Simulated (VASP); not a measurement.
# ZrTa (Fd-3m) in VASP: notebook, part 2 of 2

VASP 6.6.1. Earlier steps stand in the parts before.

**4. Relaxation of cell and atoms, PBE**

This run uses another cell than the first one, of 17.70 Å³/atom.

Input file INCAR:

```
SYSTEM = ZrTa
  ALGO = Fast
  EDIFF = 1E-6
  EDIFFG = -0.04
  ENCUT = 600
  GGA = PE
  IBRION = 2
  ISIF = 3
  ISMEAR = 0
  LASPH = .TRUE.
  LCHARG = .FALSE.
  LREAL = .FALSE.
  LWAVE = .FALSE.
  NELM = 100
  NSW = 90
  PREC = Accurate
  SIGMA = 0.1
```

Input file KPOINTS:

```
k-points
0
G
  4 4 4
  0 0 0
```

Input file POSCAR:

```
ZrTa
1.0
    0.0000000000      3.2832101824      3.2832101824
    3.2832101824      0.0000000000      3.2832101824
    3.2832101824      3.2832101824      0.0000000000
Zr Ta
2 2
Direct
    0.5000000000      0.5000000000      0.5000000000
    0.7500000000      0.7500000000      0.7500000000
    0.0000000000      0.0000000000      0.0000000000
    0.2500000000      0.2500000000      0.2500000000
```

Potentials or basis: VASP PAW PBE potentials, release 64 (Zr_sv, Ta_pv).

Command:

```console
cat potpaw_PBE.64/Zr_sv/POTCAR potpaw_PBE.64/Ta_pv/POTCAR > POTCAR
mpirun -np 1 vasp_std > vasp.out
```

OUTCAR:

```text
SYSTEM = ZrTa
   EDIFF = 1E-6
   EDIFFG = -0.04
   ENCUT = 600
   GGA = PE
   IBRION = 2
   ISIF = 3
   ISMEAR = 0
   LASPH = .TRUE.
   LREAL = .FALSE.
   NELM = 100
   NSW = 90
   PREC = Accurate

 ion  position               nearest neighbor table
   1  0.500  0.500  0.500-   2 2.84   4 2.84   4 2.84   4 2.84   4 2.84   2 2.84   2 2.84   2 2.84
                             3 3.28   3 3.28   3 3.28   3 3.28   3 3.28   3 3.28
   2  0.750  0.750  0.750-   1 2.84   3 2.84   1 2.84   1 2.84   1 2.84   3 2.84   3 2.84   3 2.84
                             4 3.28   4 3.28   4 3.28   4 3.28   4 3.28   4 3.28
   3  0.000  0.000  0.000-   2 2.84   4 2.84   2 2.84   2 2.84   2 2.84   4 2.84   4 2.84   4 2.84
                             1 3.28   1 3.28   1 3.28   1 3.28   1 3.28   1 3.28
   4  0.250  0.250  0.250-   1 2.84   3 2.84   3 2.84   3 2.84   3 2.84   1 2.84   1 2.84   1 2.84
                             2 3.28   2 3.28   2 3.28   2 3.28   2 3.28   2 3.28

  LATTYP: Found a face centered cubic cell.
 ALAT       =     6.5664203648

  Lattice vectors:

[... 178 lines left out ...]
  Total        9.7338984      9.7338984      9.7338984      0.0000000      0.0000000     -0.0000000
  in kB      220.3288341    220.3288341    220.3288341      0.0000000      0.0000000     -0.0000000
  external PRESSURE =     220.3288341 kB  Pullay stress =       0.0000000 kB
[... 101 lines left out ...]
--------------------------------------- Ionic step        4  -------------------------------------------

 number of electron      45.9999997 magnetization

 Free energy of the ion-electron system (eV)
  ---------------------------------------------------
  ext. energy  EPLUGINS =         0.00000000
  ---------------------------------------------------
  free energy    TOTEN  =       -40.16526101 eV

  energy without entropy =      -40.13823255  energy(sigma->0) =      -40.15174678

 E-fermi :   7.5511     XC(G=0): -11.9192

 val. band max:        7.5195912603   @ k =  -0.2500   0.5000   0.2500
 cond. band min:       7.6350576488   @ k =   0.5000   0.2500   0.0000
 fundamental gap:      0.1154663885
 Fermi energy:         7.5510895331

 k-point     1 :       0.0000    0.0000    0.0000
  band No.  band energies     occupation
      1     -40.5574      2.00000
      2     -40.3263      2.00000
      3     -26.3574      2.00000
      4     -26.3574      2.00000
      5     -26.3574      2.00000
      6     -26.0717      2.00000
[... 260 lines left out ...]
  FREE ENERGIE OF THE ION-ELECTRON SYSTEM (eV)
  ---------------------------------------------------
  free  energy   TOTEN  =       -40.1652610119 eV

  energy  without entropy=      -40.1382325513  energy(sigma->0) =      -40.15174678

 reached required accuracy - stopping structural energy minimisation
```

CONTCAR:

```text
ZrTa
   1.00000000000000
    -0.0000000000000000    3.4230734203367050    3.4230734203367050
     3.4230734203367050   -0.0000000000000000    3.4230734203367050
     3.4230734203367050    3.4230734203367050   -0.0000000000000000
  Zr              Ta
     2     2
Direct
     0.5000000000000000    0.5000000000000000    0.5000000000000000
     0.7500000000000000    0.7500000000000000    0.7500000000000000
     0.0000000000000000    0.0000000000000000    0.0000000000000000
     0.2500000000000000    0.2500000000000000    0.2500000000000000

  0.00000000E+00  0.00000000E+00  0.00000000E+00
  0.00000000E+00  0.00000000E+00  0.00000000E+00
  0.00000000E+00  0.00000000E+00  0.00000000E+00
  0.00000000E+00  0.00000000E+00  0.00000000E+00
```

It took 2.2 min on 1 thread of Intel Xeon 6975P-C (Granite Rapids), shared host; peak memory 0.25 GiB.

Results:

| Quantity | Value |
| --- | --- |
| Free energy | -40.1653 eV |
| Relaxed volume | 20.05 Å³/atom |
| Relaxed cell | a = 4.841 Å, b = 4.841 Å, c = 4.841 Å, α = 60.00°, β = 60.00°, γ = 60.00° |
| Space group after relaxing (to 0.1 Å) | Fd-3m (No. 227) |
| Energy gained by relaxing | 145.6 meV/atom |
| Ionic steps | 4 |
| Pressure after relaxing | -0.1 GPa |
| Band gap on the k mesh | zero (bands 23 and 24 overlap by 1.90 eV) |

The path:
```tsv
step	energy change (eV)	largest force (eV/Å)	pressure (GPa)	volume (Å³)
1	0.0000	0.0000	22.03	70.78
2	0.7205	0.0000	-18.80	98.75
3	-0.5803	0.0000	-1.03	80.74
4	-0.5823	0.0000	-0.13	80.22
```

Final structure:
```
Zr Ta
1.0
     0.00000    3.42307    3.42307
     3.42307    0.00000    3.42307
     3.42307    3.42307    0.00000
Zr Ta
2 2
Direct
  0.50000 0.50000 0.50000
  0.75000 0.75000 0.75000
  0.00000 0.00000 0.00000
  0.25000 0.25000 0.25000
```

Levels at points of the mesh, in eV from the Fermi level:
```csv
k point,band 21,band 22,band 23,band 24,band 25,band 26
"(0.00, 0.00, 0.00)",-0.83,-0.83,-0.83,1.00,1.00,1.00
"(0.50, 0.00, 0.00)",-1.25,-0.75,-0.75,-0.64,-0.48,-0.48
"(0.50, 0.50, 0.00)",-0.61,-0.61,1.25,1.25,1.40,1.40
```

Caveat: the k points lie up to 0.40 Å⁻¹ apart in the final cell, too coarse for converged energies and pressures of a metal; spin-orbit coupling is left out, which moves the levels of the heavy elements.

**5. Single point, PBE**

This run uses another cell than the first one, of 20.23 Å³/atom.

Input file INCAR:

```
SYSTEM = ZrTa
  PREC = Accurate
  ENCUT = 520
  EDIFF = 1E-6
  ISMEAR = 0
  SIGMA = 0.1
  LREAL = .False.
  LASPH = .True.
  NELM = 80
  ALGO = Fast
  ISIF = 2
  LWAVE = .False.
  LCHARG = .True.
  GGA = PE
  LELF = .True.
  LVHAR = .True.
  NBANDS = 31
```

Input file KPOINTS:

```
regular mesh
0
Gamma
  12 12 12
  0 0 0
```

Input file POSCAR:

```
ZrTa
1.0
    0.0000000000      3.4330143285      3.4330143285
    3.4330143285      0.0000000000      3.4330143285
    3.4330143285      3.4330143285      0.0000000000
Zr Ta
2 2
Direct
    0.0000000000      0.0000000000      0.0000000000
    0.2500000000      0.2500000000      0.2500000000
    0.5000000000      0.5000000000      0.5000000000
    0.7500000000      0.7500000000      0.7500000000
```

Command:

```console
cat potpaw_PBE.64/Zr_sv/POTCAR potpaw_PBE.64/Ta_pv/POTCAR > POTCAR
mpirun -np 1 vasp_std > vasp.out
```

It took 2.2 min on 1 thread of Intel Xeon 6975P-C (Granite Rapids), shared host; peak memory 0.31 GiB.

It converged, with:

```yaml
Free_energy: -40.1679 eV
Pressure: 0.0 GPa
Band_gap_on_the_k_mesh: zero (bands 23 and 24 overlap by 1.89 eV)
```

Levels at points of the mesh, in eV from the Fermi level:
```csv
k point,band 21,band 22,band 23,band 24,band 25,band 26
"(0.00, 0.00, 0.00)",-0.84,-0.84,-0.84,0.98,0.98,0.98
"(0.50, 0.00, 0.00)",-1.23,-0.73,-0.73,-0.66,-0.49,-0.49
"(0.50, 0.50, 0.00)",-0.60,-0.60,1.23,1.23,1.38,1.38
```

Caveat: spin-orbit coupling is left out, which moves the levels of the heavy elements.

**6. Relaxation of cell and atoms, PBE**

Input file INCAR:

```
PREC = Accurate
ENCUT = 600
EDIFF = 1E-7
ISMEAR = 0
SIGMA = 0.1
LREAL = False
LASPH = True
NELM = 100
ALGO = Fast
ISIF = 3
LWAVE = False
LCHARG = False
GGA = PE
IBRION = 2
NSW = 100
EDIFFG = -0.01
```

Input file KPOINTS:

```
regular mesh
0
Gamma
  12 12 12
```

Input file POSCAR:

```
ZrTa
1.0
    0.0000000000      3.4212865014      3.4212865014
    3.4212865014      0.0000000000      3.4212865014
    3.4212865014      3.4212865014      0.0000000000
Zr Ta
2 2
Direct
    0.0000000000      0.0000000000      0.0000000000
    0.2500000000      0.2500000000      0.2500000000
    0.5000000000      0.5000000000      0.5000000000
    0.7500000000      0.7500000000      0.7500000000
```

Potentials or basis: VASP PAW PBE potentials, release 64 (Zr_sv, Ta_pv).

Command:

```console
cat potpaw_PBE.64/Zr_sv/POTCAR potpaw_PBE.64/Ta_pv/POTCAR > POTCAR
mpirun -np 1 vasp_std > vasp.out
```

It took 11 min on 1 thread of Intel Xeon 6975P-C (Granite Rapids), shared host; peak memory 0.37 GiB.

The run converged. Its results:

```
Free energy                           : -40.1681 eV
Relaxed volume                        : 20.23 Å³/atom
Relaxed cell                          : a = 4.855 Å, b = 4.855 Å, c = 4.855 Å, α = 60.00°, β = 60.00°, γ = 60.00°
Space group after relaxing (to 0.1 Å) : Fd-3m (No. 227)
Energy gained by relaxing             : 0.9 meV/atom
Ionic steps                           : 3
Pressure after relaxing               : 0.0 GPa
Band gap on the k mesh                : zero (bands 23 and 24 overlap by 1.89 eV)
```

The path:
| step | energy change (eV) | largest force (eV/Å) | pressure (GPa) | volume (Å³) |
| --- | --- | --- | --- | --- |
| 1 | 0.0000 | 0.0000 | 1.42 | 80.09 |
| 2 | 0.0044 | 0.0000 | -2.03 | 82.17 |
| 3 | -0.0036 | 0.0000 | 0.00 | 80.92 |

Final structure:
```
Zr Ta
1.0
     0.00000    3.43306    3.43306
     3.43306    0.00000    3.43306
     3.43306    3.43306    0.00000
Zr Ta
2 2
Cartesian
  0.0000 0.0000 0.0000
  1.7165 1.7165 1.7165
  3.4331 3.4331 3.4331
  5.1496 5.1496 5.1496
```

Levels at points of the mesh, in eV from the Fermi level:
| k point | band 20 | band 21 | band 22 | band 23 | band 24 | band 25 | band 26 | band 27 |
| --- | --- | --- | --- | --- | --- | --- | --- | --- |
| (0.00, 0.00, 0.00) | -0.86 | -0.84 | -0.84 | -0.84 | 0.98 | 0.98 | 0.98 | 3.72 |
| (0.50, 0.00, 0.00) | -1.26 | -1.23 | -0.73 | -0.73 | -0.66 | -0.49 | -0.49 | 3.67 |
| (0.50, 0.50, 0.00) | -1.10 | -0.60 | -0.60 | 1.23 | 1.23 | 1.38 | 1.38 | 1.89 |

Caveat: spin-orbit coupling is left out, which moves the levels of the heavy elements.

**7. Summary**

```tsv
task	cell	k mesh	cutoff (eV)	gap on the mesh (eV)	pressure (GPa)	relaxed volume (Å³/atom)
single point	a = 4.838 Å, angles 60.0°, 4 atoms	4 × 4 × 4	520	none	0.1	-
single point	a = 4.643 Å, angles 60.0°, 4 atoms	6 × 6 × 6	520	none	22.4	-
relaxation of cell and atoms	relaxed from a = 4.643 Å, angles 60.0°, 4 atoms	4 × 4 × 4	600	none	-0.1	20.05
single point	a = 4.855 Å, angles 60.0°, 4 atoms	12 × 12 × 12	520	none	0.0	-
relaxation of cell and atoms	relaxed from a = 4.838 Å, angles 60.0°, 4 atoms	12 × 12 × 12	600	none	0.0	20.23
```

Alike in all rows: level PBE; potentials or basis VASP PAW PBE potentials, release 64 (Zr_sv, Ta_pv); no spin polarisation; smearing gaussian 0.1 eV.

Caveats: some runs use coarse meshes; spin-orbit coupling is left out, which moves the levels of the heavy elements; the cell stands under pressure (at least some runs).

Total energies depend on the potentials used, so only differences within one code and one set of settings carry meaning.

The gap in the log of VASP goes by the Fermi energy; the results here count the filled bands.